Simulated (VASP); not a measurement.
# Cu2Ni (Fm-3m) in VASP: a series of runs, part 2 of 2

VASP 6.6.1.

### 3 Single point, PBEsol+D3(BJ)

INCAR reads:

```
PREC     = Accurate       # precision mode
ENCUT    = 600            # plane-wave cutoff, eV
EDIFF    = 1E-6           # SCF threshold, eV
ISMEAR   = -4             # smearing method
SIGMA    = 0.1            # smearing width, eV
LREAL    = False          # projectors in reciprocal space
LASPH    = True           # aspherical terms in the spheres
NELM     = 120            # most SCF steps
ALGO     = Normal         # electronic algorithm
ISIF     = 2              # what is computed and relaxed
LWAVE    = False          # write WAVECAR
LCHARG   = True           # write CHGCAR
GGA      = PS             # functional
IVDW     = 12             # dispersion correction
LELF     = True           # ELF
LVHAR    = True         
NBANDS   = 23             # bands
GGA_COMPAT= False
```

KPOINTS reads:

```
Automatic mesh
0
Gamma
  6 6 6
```

POSCAR reads:

```
Cu2Ni
1.0
    0.0000000000      2.6155270000      2.6155270000
    2.6155270000      0.0000000000      2.6155270000
    2.6155270000      2.6155270000      0.0000000000
Ni Cu
1 2
Direct
    0.0000000000      0.0000000000      0.0000000000
    0.2500000000      0.2500000000      0.2500000000
    0.7500000000      0.7500000000      0.7500000000
```

Potentials or basis: VASP PAW PBE potentials, release 64 (Ni, Cu).

The run is started by

```
cat potpaw_PBE.64/Ni/POTCAR potpaw_PBE.64/Cu/POTCAR > POTCAR
mpirun -np 1 vasp_std > vasp.out
```

OUTCAR:

```text
PREC = Accurate
   ENCUT = 600
   EDIFF = 1E-6
   ISMEAR = -4
   LREAL = False
   LASPH = True
   NELM = 120
   ISIF = 2
   GGA = PS
   IVDW = 12
 IVDW          = 12

 ion  position               nearest neighbor table
   1  0.000  0.000  0.000-   3 2.27   3 2.27   3 2.27   2 2.27   3 2.27   2 2.27   2 2.27   2 2.27

   2  0.250  0.250  0.250-   1 2.27   1 2.27   1 2.27   1 2.27   3 2.62   3 2.62   3 2.62   3 2.62
                             3 2.62   3 2.62
   3  0.750  0.750  0.750-   1 2.27   1 2.27   1 2.27   1 2.27   2 2.62   2 2.62   2 2.62   2 2.62
                             2 2.62   2 2.62

  LATTYP: Found a face centered cubic cell.
 ALAT       =     5.2310540000

  Lattice vectors:

 A1 = (   0.0000000000,   2.6155270000,   2.6155270000)
 A2 = (   2.6155270000,   0.0000000000,   2.6155270000)
 A3 = (   2.6155270000,   2.6155270000,   0.0000000000)

Analysis of symmetry for initial positions (statically):
=====================================================================
 Subroutine PRICEL returns:
 Original cell was already a primitive cell.

[... 161 lines left out ...]
  free energy    TOTEN  =       -13.09723612 eV

  energy without entropy =      -13.09723612  energy(sigma->0) =      -13.09723612

 E-fermi :   7.4032     XC(G=0): -12.6931

 val. band max:        7.5759754935   @ k =  -0.3333   0.5000   0.1667
 cond. band min:       7.3146916410   @ k =  -0.3333   0.3333   0.1667
 fundamental gap:     -0.2612838525
 Fermi energy:         7.4031822422

 k-point     1 :       0.0000    0.0000    0.0000
  band No.  band energies     occupation
      1      -1.5053      2.00000
      2       2.8896      2.00000
      3       2.8896      2.00000
      4       3.4911      2.00000
      5       3.4911      2.00000
      6       3.4911      2.00000
[... 405 lines left out ...]
     22      21.5270      0.00000
     23      22.4141      0.00000

------------------------ aborting loop because EDIFF is reached ----------------------------------------

 Edisp (eV)   -1.40641

 E8    (eV) :    -0.9181

  FORCE on cell =-STRESS in cart. coord.  units (eV):
  Direction    XX          YY          ZZ          XY          YZ          ZX
  --------------------------------------------------------------------------------------
  -------------------------------------------------------------------------------------
  Total       2.12924     2.12924     2.12924    -0.00000    -0.00000    -0.00000
  in kB      95.32956    95.32956    95.32956    -0.00000    -0.00000    -0.00000
  external pressure =       95.33 kB  Pullay stress =        0.00 kB

 VOLUME and BASIS-vectors are now :
 -----------------------------------------------------------------------------
  energy-cutoff  :      600.00
  volume of cell :       35.79
      direct lattice vectors                 reciprocal lattice vectors
     0.000000000  2.615527000  2.615527000    -0.191166063  0.191166063  0.191166063
     2.615527000  0.000000000  2.615527000     0.191166063 -0.191166063  0.191166063
     2.615527000  2.615527000  0.000000000     0.191166063  0.191166063 -0.191166063

 POSITION                                       TOTAL-FORCE (eV/Angst)
 -----------------------------------------------------------------------------------
      0.00000      0.00000      0.00000         0.000000      0.000000      0.000000
      1.30776      1.30776      1.30776         0.000000      0.000000      0.000000
      3.92329      3.92329      3.92329        -0.000000     -0.000000     -0.000000
 -----------------------------------------------------------------------------------
    total drift:                                0.000000     -0.000000      0.000000

  FREE ENERGIE OF THE ION-ELECTRON SYSTEM (eV)
  ---------------------------------------------------
  free  energy   TOTEN  =       -14.5036497519 eV

  energy  without entropy=      -14.5036497519  energy(sigma->0) =      -14.50364975
```

OSZICAR:

```text
N       E                     dE             d eps       ncg     rms          rms(c)
DAV:   1     0.217031680147E+03    0.21703E+03   -0.15760E+04   784   0.258E+03
DAV:   2    -0.225753310378E+01   -0.21929E+03   -0.20743E+03   736   0.355E+02
DAV:   3    -0.159674890785E+02   -0.13710E+02   -0.12405E+02   841   0.126E+02
DAV:   4    -0.162137191148E+02   -0.24623E+00   -0.24588E+00   935   0.180E+01
DAV:   5    -0.162241004358E+02   -0.10381E-01   -0.10380E-01  1047   0.318E+00    0.168E+01
DAV:   6    -0.155727202630E+02    0.65138E+00   -0.25133E+01   848   0.202E+02    0.116E+01
DAV:   7    -0.140683769307E+02    0.15043E+01   -0.10718E+01   975   0.118E+02    0.941E+00
DAV:   8    -0.131018110349E+02    0.96657E+00   -0.19028E+00  1079   0.628E+01    0.139E+00
DAV:   9    -0.131107529374E+02   -0.89419E-02   -0.37693E-01  1077   0.994E+00    0.114E+00
DAV:  10    -0.130977848920E+02    0.12968E-01   -0.25123E-02   897   0.345E+00    0.267E-01
DAV:  11    -0.130974776058E+02    0.30729E-03   -0.47014E-03  1038   0.296E+00    0.137E-01
DAV:  12    -0.130972711813E+02    0.20642E-03   -0.88044E-04  1322   0.834E-01    0.501E-02
DAV:  13    -0.130972345630E+02    0.36618E-04   -0.12594E-04  1069   0.380E-01    0.932E-03
DAV:  14    -0.130972360818E+02   -0.15188E-05   -0.18991E-05   869   0.559E-02    0.403E-03
DAV:  15    -0.130972361180E+02   -0.36220E-07   -0.47591E-07   508   0.138E-02
   1 F= -.14503650E+02 E0= -.14503650E+02  d E =0.000000E+00
```

stdout:

```text
POSCAR found type information on POSCAR NiCu
 POSCAR found :  2 types and       3 ions
 scaLAPACK will be used
 -----------------------------------------------------------------------------
[... 23 lines left out ...]
|     Tetrahedron method does not include variations of the Fermi             |
|     occupations, so forces and stress will be inaccurate. We suggest        |
|     using a different smearing scheme ISMEAR = 1 or 2 for metals in         |
|     relaxations.                                                            |
|                                                                             |
 -----------------------------------------------------------------------------
```

Wall time 22 s (1 thread of Intel Xeon 8481C, shared host); peak memory 0.19 GiB.

Results:

| Property | Result |
| --- | --- |
| Free energy | -14.5036 eV |
| Pressure | 9.5 GPa |
| Band gap on the k mesh | zero (bands 16 and 17 overlap by 0.26 eV) |
| Dispersion energy per atom | -0.469 eV |

Caveat: three body term missing; the cell stands under pressure; the PAW data sets were made with another functional, which shifts forces and pressure a little; tetrahedron occupations give inexact forces and stress in metals. Spin polarisation is off, so any magnetic state and its effect on volume and gap are missing.

The gap in the log of VASP goes by the Fermi energy; the results here count the filled bands.